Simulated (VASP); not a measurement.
Here is a VASP 6.6.1 calculation.

INCAR

```
SYSTEM = Fe2O3
  PREC = Accurate
  ENCUT = 600
  EDIFF = 1E-6
  ISMEAR = 0
  SIGMA = 0.05
  LREAL = .FALSE.
  LASPH = .TRUE.
  NELM = 200
  ALGO = Normal
  ISIF = 2
  LWAVE = .FALSE.
  LCHARG = .FALSE.
  ISPIN = 2
  MAGMOM = 4.35 4.35 4.35 4.35 0.44 0.44 0.44 0.44 0.44 0.44
  LORBIT = 11
  LMAXMIX = 4
  LDAU = .TRUE.
  LDAUTYPE = 2
  LDAUL = 2 -1
  LDAUU = 4 0
  LDAUJ = 0 0
  LDAUPRINT = 1
  GGA = PE
  NBANDS = 49
  GGA_COMPAT = .FALSE.
```

KPOINTS

```
regular mesh
0
G
  4 4 4
  0 0 0
```

Contents of POSCAR:

```
Fe2O3
1.0
    2.5872225750      1.4937336500      4.6554456301
   -2.5872225750      1.4937336500      4.6554456301
    0.0000000000     -2.9874673003      4.6554456300
Fe O
4 6
Direct
    0.3549275184      0.3549275184      0.3549275184
    0.1450724816      0.1450724816      0.1450724816
    0.6450724816      0.6450724816      0.6450724816
    0.8549275184      0.8549275184      0.8549275184
    0.5536061142      0.9463938858      0.2500000000
    0.2500000000      0.5536061142      0.9463938858
    0.9463938858      0.2500000000      0.5536061142
    0.4463938858      0.0536061142      0.7500000000
    0.7500000000      0.4463938858      0.0536061142
    0.0536061142      0.7500000000      0.4463938858
```

Potentials or basis: VASP PAW PBE potentials, release 64 (Fe, O).

Run with:

```console
$ cat potpaw_PBE.64/Fe/POTCAR potpaw_PBE.64/O/POTCAR > POTCAR
$ mpirun -np 1 vasp_std > vasp.out
```

**Question.** What does it give for the site moments?

**Answer.** Fe +4.32; O +0.37 μB.

**Question.** Estimate the pressure.

**Answer.** -4.9 GPa.

Stress tensor (GPa, compression positive):
```
-5.05  0.00  0.00
 0.00 -5.05  0.00
 0.00  0.00 -4.49
```

Caveat: the cell stands under tension. The state reached can hang on the start; a lower one may exist.

Time and hardware: the PBE+U single point behind this (10 atoms in its input) took 8.1 min on one MPI rank of virtual AMD Turin. The host was shared with other jobs.
